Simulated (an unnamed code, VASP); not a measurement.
# RbLuS2 in VASP and in the unnamed code

```
Rb Lu S
1.0
     1.99550    1.15210    7.76492
    -1.99550    1.15210    7.76492
     0.00000   -2.30420    7.76492
Rb Lu S
1 1 2
Direct
  0.00000 0.00000 0.00000
  0.50000 0.50000 0.50000
  0.23030 0.23030 0.23030
  0.76970 0.76970 0.76970
```

Change from the starting cell: zz strain of +2 %.

Alike in both runs: task electric field gradients; functional PBEsol; k mesh 9 × 9 × 9; occupations fermi-dirac, width 0.01 eV; no spin polarisation.

|  | VASP | unnamed code |
| --- | --- | --- |
| version | VASP 6.6.1 | unnamed code |
| potentials or method | VASP PAW PBE potentials, release 64 (Rb_sv, Lu, S), cutoff 520 eV | all-electron PAW with datasets made for the crystal, scalar-relativistic |

```csv
,VASP,unnamed code,unnamed code less VASP
gap on the k mesh at the Fermi level (eV),2.20,2.20,+0.007
pressure (GPa),-2.9,-3.0,-0.12
"traceless stress, the component that is largest in VASP (GPa)",-0.66,-0.66,+0.001
rms of the force components (eV/Å),0.120,0.128,+0.0080
size of Vzz on the site where it differs most (V/Å²),58.3,70.2,+11.95
```

VASP's potentials were made for PBE, not for PBEsol. Atom by atom the forces differ by 0.008 eV/Å (rms over components). The unnamed code ran all-electron here, and VASP with PAW potentials.

Neither program's run includes spin-orbit coupling.

Cost of the runs:

|  | VASP | unnamed code |
| --- | --- | --- |
| wall time | not given | 56 s |
| run on | 1 core | 1 thread |
| processor | Intel Xeon 8481C | Arm Neoverse V1 |
| launch command | `mpirun -np 1 vasp_std > vasp.out` | `dft run input.yaml --threads 1 --pin off --max-ram 4096MiB --backend cpu --events-out ev --progress --plain --runs-dir out` |

Each run was timed once on a host shared with other jobs, which can slow it. A run may also have computed things that aren't shown. The unnamed code was a development build. These times show the scale of the cost.
